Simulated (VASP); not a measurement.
# SrHfF3 (Pm-3m) in VASP: single point with PBE

Aim: the single point of SrHfF3 with PBE.

Everything below comes from runs of VASP 6.6.1. Logs are shortened: lines on timing, memory, paths and dates and some standing lists are left out, and cuts for length are marked.

### 1 The cell of the first run

Symmetry: Pm-3m, No. 221, cubic system. The conventional cell has a = 4.281 Å, b = 4.281 Å, c = 4.281 Å, α = 90.00°, β = 90.00°, γ = 90.00°. Within 4.0 Å of Sr (site symmetry m-3m) lie 12 F at 3.03 Å and 8 Hf at 3.71 Å. Within 2.8 Å of Hf (site symmetry m-3m) lie 6 F at 2.14 Å. Within 2.8 Å of F (site symmetry 4/mmm) lie 2 Hf at 2.14 Å.

### 2 Single point, PBE

Input file INCAR:

```
SYSTEM = SrHfF3
PREC = Accurate
ENCUT = 600
EDIFF = 1E-6
ISMEAR = -1
SIGMA = 0.0252
LREAL = .FALSE.
LASPH = .TRUE.
NELM = 120
ALGO = Normal
ISIF = 2
LWAVE = .FALSE.
LCHARG = .FALSE.
GGA = PE
NBANDS = 28
GGA_COMPAT = .FALSE.
```

Input file KPOINTS:

```
regular mesh
0
G
  8 8 8
  0 0 0
```

Input file POSCAR:

```
SrHfF3
1.0
    4.2809700000      0.0000000000      0.0000000000
    0.0000000000      4.2809700000      0.0000000000
    0.0000000000      0.0000000000      4.2809700000
Sr Hf F
1 1 3
Direct
    0.0000000000      0.0000000000      0.0000000000
    0.5000000000      0.5000000000      0.5000000000
    0.5000000000      0.5000000000      0.0000000000
    0.0000000000      0.5000000000      0.5000000000
    0.5000000000      0.0000000000      0.5000000000
```

Potentials or basis: VASP PAW PBE potentials, release 64 (Sr_sv, Hf_pv, F).

On the command line:

```console
cat potpaw_PBE.64/Sr_sv/POTCAR potpaw_PBE.64/Hf_pv/POTCAR potpaw_PBE.64/F/POTCAR > POTCAR
mpirun -np 1 vasp_std > vasp.out
```

OUTCAR:

```text
SYSTEM = SrHfF3
   PREC = Accurate
   ENCUT = 600
   EDIFF = 1E-6
   ISMEAR = -1
   LREAL = .FALSE.
   LASPH = .TRUE.
   NELM = 120
   ISIF = 2
   GGA = PE

 ion  position               nearest neighbor table
   1  0.000  0.000  0.000-   3 3.03   4 3.03   5 3.03   4 3.03   5 3.03   3 3.03   4 3.03   4 3.03
                             3 3.03   5 3.03   5 3.03   3 3.03   2 3.71   2 3.71   2 3.71   2 3.71
   2  0.500  0.500  0.500-   3 2.14   4 2.14   5 2.14   3 2.14   5 2.14   4 2.14   1 3.71   1 3.71
                             1 3.71   1 3.71   1 3.71   1 3.71   1 3.71   1 3.71
   3  0.500  0.500  0.000-   2 2.14   2 2.14   1 3.03   1 3.03   1 3.03   1 3.03
   4  0.000  0.500  0.500-   2 2.14   2 2.14   1 3.03   1 3.03   1 3.03   1 3.03
   5  0.500  0.000  0.500-   2 2.14   2 2.14   1 3.03   1 3.03   1 3.03   1 3.03

  LATTYP: Found a simple cubic cell.
 ALAT       =     4.2809700000

  Lattice vectors:

 A1 = (   4.2809700000,   0.0000000000,   0.0000000000)
 A2 = (   0.0000000000,   4.2809700000,   0.0000000000)
 A3 = (   0.0000000000,   0.0000000000,   4.2809700000)

Analysis of symmetry for initial positions (statically):
=====================================================================
 Subroutine PRICEL returns:
 Original cell was already a primitive cell.

 Routine SETGRP: Setting up the symmetry group for a
 simple cubic supercell.

 Subroutine GETGRP returns: Found 48 space group operations
 (whereof 48 operations were pure point group operations)
 out of a pool of 48 trial point group operations.

The static configuration has the point symmetry O_h .

Analysis of symmetry for dynamics (positions and initial velocities):
=====================================================================
 Subroutine PRICEL returns:
 Original cell was already a primitive cell.

 Routine SETGRP: Setting up the symmetry group for a
 simple cubic supercell.

 Subroutine GETGRP returns: Found 48 space group operations
 (whereof 48 operations were pure point group operations)
 out of a pool of 48 trial point group operations.

The dynamic configuration has the point symmetry O_h .

 Subroutine INISYM returns: Found 48 space group operations
 (whereof 48 operations are pure point group operations),
 and found     1 'primitive' translations

----------------------------------------------------------------------------------------

                                     Primitive cell

  volume of cell :      78.4561

  direct lattice vectors                    reciprocal lattice vectors
     4.280970000  0.000000000  0.000000000     0.233591920  0.000000000  0.000000000
     0.000000000  4.280970000  0.000000000     0.000000000  0.233591920  0.000000000
     0.000000000  0.000000000  4.280970000     0.000000000  0.000000000  0.233591920

  length of vectors
     4.280970000  4.280970000  4.280970000     0.233591920  0.233591920  0.233591920

  position of ions in fractional coordinates (direct lattice)
     0.000000000  0.000000000  0.000000000
     0.500000000  0.500000000  0.500000000
     0.500000000  0.500000000  0.000000000
     0.000000000  0.500000000  0.500000000
     0.500000000  0.000000000  0.500000000

  ion indices of the primitive-cell ions
   primitive index   ion index
                 1           1
                 2           2
                 3           3
                 4           4
                 5           5

----------------------------------------------------------------------------------------

 KPOINTS: regular mesh

Automatic generation of k-mesh.
 Grid dimensions read from file:
 generate k-points for:    8    8    8

 Generating k-lattice:

  Cartesian coordinates                     Fractional coordinates (reciprocal lattice)
     0.029198990  0.000000000  0.000000000     0.125000000  0.000000000  0.000000000
     0.000000000  0.029198990  0.000000000     0.000000000  0.125000000  0.000000000
     0.000000000  0.000000000  0.029198990     0.000000000  0.000000000  0.125000000

  Length of vectors
     0.029198990  0.029198990  0.029198990

  Shift w.r.t. Gamma in fractional coordinates (k-lattice)
     0.000000000  0.000000000  0.000000000

 Subroutine IBZKPT returns following result:
 ===========================================

 Found     35 irreducible k-points:

 Following reciprocal coordinates:
            Coordinates               Weight
  0.000000  0.000000  0.000000      1.000000
  0.125000  0.000000  0.000000      6.000000
  0.250000  0.000000  0.000000      6.000000
  0.375000  0.000000  0.000000      6.000000
  0.500000  0.000000  0.000000      3.000000
  0.125000  0.125000  0.000000     12.000000
[... 16 lines left out ...]
  0.375000  0.375000  0.125000     24.000000
  0.500000  0.375000  0.125000     24.000000
 [... further k-points ...]
   k-points           NKPTS =     35   k-points in BZ     NKDIM =     35   number of bands    NBANDS=     28
   number of dos      NEDOS =    301   number of ions     NIONS =      5
   total plane-waves  NPLWV =  46656
   dimension x,y,z NGX =    36 NGY =   36 NGZ =   36
   dimension x,y,z NGXF=    72 NGYF=   72 NGZF=   72
   ions per type =               1   1   3
   NGX,Y,Z   is equivalent  to a cutoff of  13.98, 13.98, 13.98 a.u.
   NGXF,Y,Z  is equivalent  to a cutoff of  27.96, 27.96, 27.96 a.u.
 SYSTEM =  SrHfF3
   PREC   = accura    normal or accurate (medium, high low for compatibility)
   ISTART =      0    job   : 0-new  1-cont  2-samecut
   ICHARG =      2    charge: 1-file 2-atom 10-const
   ISPIN  =      1    spin polarized calculation?
   LNONCOLLINEAR =      F non collinear calculations
   LSORBIT =      F    spin-orbit coupling
   LASPH  =      T    aspherical Exc in radial PAW
   ENCUT  =  600.0 eV  44.10 Ry    6.64 a.u.   8.55  8.55  8.55*2*pi/ulx,y,z
   NELM   =    120;   NELMIN=  2; NELMDL= -5     # of ELM steps
   EDIFF  = 0.1E-05   stopping-criterion for ELM
   LREAL  =      F    real-space projection
   EDIFFG = 0.1E-04   stopping-criterion for IOM
   NSW    =      0    number of steps for IOM
   IBRION =     -1    ionic relax: 0-MD 1-quasi-New 2-CG
   NFREE  =      0    steps in history (QN), initial steepest desc. (CG)
   ISIF   =      2    stress and relaxation
   ISYM   =      2    0-nonsym 1-usesym 2-fastsym
   POTIM  = 0.5000    time-step for ionic-motion
   TEBEG  =    0.0;   TEEND  =   0.0 temperature during run
   PSTRESS=    0.0 pullay stress
   NELECT =      41.0000    total number of electrons
   NUPDOWN=      -1.0000    fix difference up-down
   EMIN   =  10.00;   EMAX   =-10.00  energy-range for DOS
   EFERMI =   0.00;   METHOD = LEGACY
   ISMEAR =    -1;   SIGMA  =   0.03  broadening in eV -4-tet -1-fermi 0-gaus
   EFERMI_NEDOS =   21; number of points for ismear=-14 and -15
   IALGO  =     38    algorithm
   IMIX   =      4    mixing-type and parameters
     AMIX     =   0.40;   BMIX     =  1.00
     AMIX_MAG =   1.60;   BMIX_MAG =  1.00
  volume/ion in A,a.u.               =      15.69       105.89
  Fermi-wavevector in a.u.,A,eV,Ry     =   1.318643  2.491874 23.658077  1.738820
  Thomas-Fermi vector in A             =   2.448598
   LORBIT       =      0    0 simple, 1 ext, 2 COOP (PROOUT), +10 PAW based schemes
   GGA     = PE    functional components
   LHFCALC =     F    Hartree Fock is set to
   AEXX    =    0.0000 exact exchange contribution
   IVDW    =     0    specifies the selected vdW correction
   LEPSILON=     F    determine dielectric tensor
   LRPA    =     F    only Hartree local field effects (RPA)
 non-spin polarized calculation
  energy-cutoff  :      600.00
  volume of cell :       78.46
 maximum number of plane-waves:      2657
 NGX is ok and might be reduce to    36

 number of electron      41.0000013 magnetization

 Free energy of the ion-electron system (eV)
  ---------------------------------------------------
  ext. energy  EPLUGINS =         0.00000000
  ---------------------------------------------------
  free energy    TOTEN  =       -27.36799037 eV

  energy without entropy =      -27.35521793  energy(sigma->0) =      -27.36160415

 E-fermi :   6.4828     XC(G=0): -10.1654

 val. band max:        6.4821133403   @ k =   0.2500   0.1250   0.1250
 cond. band min:       6.5090573663   @ k =   0.5000   0.2500   0.2500
 fundamental gap:      0.0269440260
 Fermi energy:         6.4828412898

 k-point     1 :       0.0000    0.0000    0.0000
  band No.  band energies     occupation
      1     -31.3475      2.00000
      2     -26.4528      2.00000
      3     -26.4528      2.00000
      4     -26.4528      2.00000
      5     -21.7449      2.00000
      6     -21.5134      2.00000
[... 20 lines left out ...]
     27       9.3770      0.00000
     28       9.9294      0.00000

 k-point     2 :       0.1250    0.0000    0.0000
  band No.  band energies     occupation
      1     -31.3466      2.00000
      2     -26.5048      2.00000
      3     -26.4523      2.00000
      4     -26.4523      2.00000
      5     -21.7150      2.00000
      6     -21.5128      2.00000
[... 20 lines left out ...]
     27       9.6483      0.00000
     28       9.7767      0.00000

 k-point     3 :       0.2500    0.0000    0.0000
  band No.  band energies     occupation
      1     -31.3445      2.00000
      2     -26.6235      2.00000
      3     -26.4511      2.00000
      4     -26.4511      2.00000
      5     -21.6919      2.00000
      6     -21.5113      2.00000
[... 20 lines left out ...]
     27       9.3935      0.00000
     28       9.4391      0.00000

 k-point     4 :       0.3750    0.0000    0.0000
  band No.  band energies     occupation
      1     -31.3423      2.00000
      2     -26.7336      2.00000
      3     -26.4500      2.00000
      4     -26.4500      2.00000
      5     -21.6890      2.00000
      6     -21.5097      2.00000
[... 578 lines left out ...]
     27       9.6107      0.00000
     28       9.8034      0.00000

 k-point    23 :       0.3750    0.3750    0.1250
  band No.  band energies     occupation
      1     -31.3358      2.00000
      2     -26.7324      2.00000
      3     -26.7322      2.00000
      4     -26.4996      2.00000
      5     -21.4872      2.00000
      6     -20.9805      2.00000
[... 20 lines left out ...]
     27       9.7422      0.00000
     28       9.9333      0.00000

 k-point    24 :       0.5000    0.3750    0.1250
  band No.  band energies     occupation
      1     -31.3348      2.00000
      2     -26.7761      2.00000
      3     -26.7321      2.00000
      4     -26.4991      2.00000
      5     -21.4843      2.00000
      6     -20.9709      2.00000
[... 20 lines left out ...]
     27       9.9899      0.00000
     28      10.3589      0.00000

 [... further k-points ...]

------------------------ aborting loop because EDIFF is reached ----------------------------------------

  FORCE on cell =-STRESS in cart. coord.  units (eV):
  Direction    XX          YY          ZZ          XY          YZ          ZX
  --------------------------------------------------------------------------------------
  -------------------------------------------------------------------------------------
  Total        5.3537902      5.3537902      5.3537902      0.0000000      0.0000000     -0.0000000
  in kB      109.3315175    109.3315175    109.3315175      0.0000000      0.0000000     -0.0000000
  external PRESSURE =     109.3315175 kB  Pullay stress =       0.0000000 kB

 VOLUME and BASIS-vectors are now :
 -----------------------------------------------------------------------------
  energy-cutoff  :      600.00
  volume of cell :       78.46
      direct lattice vectors                 reciprocal lattice vectors
     4.280970000  0.000000000  0.000000000     0.233591920  0.000000000  0.000000000
     0.000000000  4.280970000  0.000000000     0.000000000  0.233591920  0.000000000
     0.000000000  0.000000000  4.280970000     0.000000000  0.000000000  0.233591920

 POSITION                                       TOTAL-FORCE (eV/Angst)
 -----------------------------------------------------------------------------------
      0.00000      0.00000      0.00000         0.000000      0.000000      0.000000
      2.14048      2.14048      2.14048         0.000000      0.000000      0.000000
      2.14048      2.14048      0.00000         0.000000      0.000000      0.000000
      0.00000      2.14048      2.14048         0.000000      0.000000      0.000000
      2.14048      0.00000      2.14048         0.000000      0.000000      0.000000
 -----------------------------------------------------------------------------------
    total drift:                                0.000000      0.000000      0.000000

  FREE ENERGIE OF THE ION-ELECTRON SYSTEM (eV)
  ---------------------------------------------------
  free  energy   TOTEN  =       -27.3679903672 eV

  energy  without entropy=      -27.3552179313  energy(sigma->0) =      -27.36160415
```

Run time: 2 min. Hardware: 1 thread of Intel Xeon 8481C, shared host; peak memory 0.27 GiB.

Results:

| Property | Result |
| --- | --- |
| Free energy | -27.3680 eV |
| Pressure | 10.9 GPa |
| Band gap on the k mesh | zero (an odd number of electrons rules out a gap without spin polarisation) |

Levels at points of the mesh, in eV from the Fermi level:
| k point | band 17 | band 18 | band 19 | band 20 | band 21 | band 22 | band 23 | band 24 |
| --- | --- | --- | --- | --- | --- | --- | --- | --- |
| (0.00, 0.00, 0.00) | -8.93 | -8.93 | -8.93 | -2.72 | -0.90 | -0.90 | -0.90 | -0.28 |
| (0.50, 0.00, 0.00) | -9.27 | -9.03 | -9.03 | -0.39 | -0.32 | 0.26 | 0.55 | 0.55 |
| (0.50, 0.50, 0.00) | -9.26 | -9.26 | -8.60 | 0.19 | 0.19 | 0.21 | 0.53 | 2.03 |
| (0.50, 0.50, 0.50) | -8.58 | -8.58 | -8.58 | 0.53 | 0.53 | 0.53 | 1.41 | 1.41 |

Caveat: the cell stands under pressure; spin-orbit coupling is left out, which moves the levels of the heavy elements; an odd number of electrons without spin polarisation forces a metal; a magnetic or distorted state may lie lower.

The gap in the log of VASP goes by the Fermi energy; the results here count the filled bands.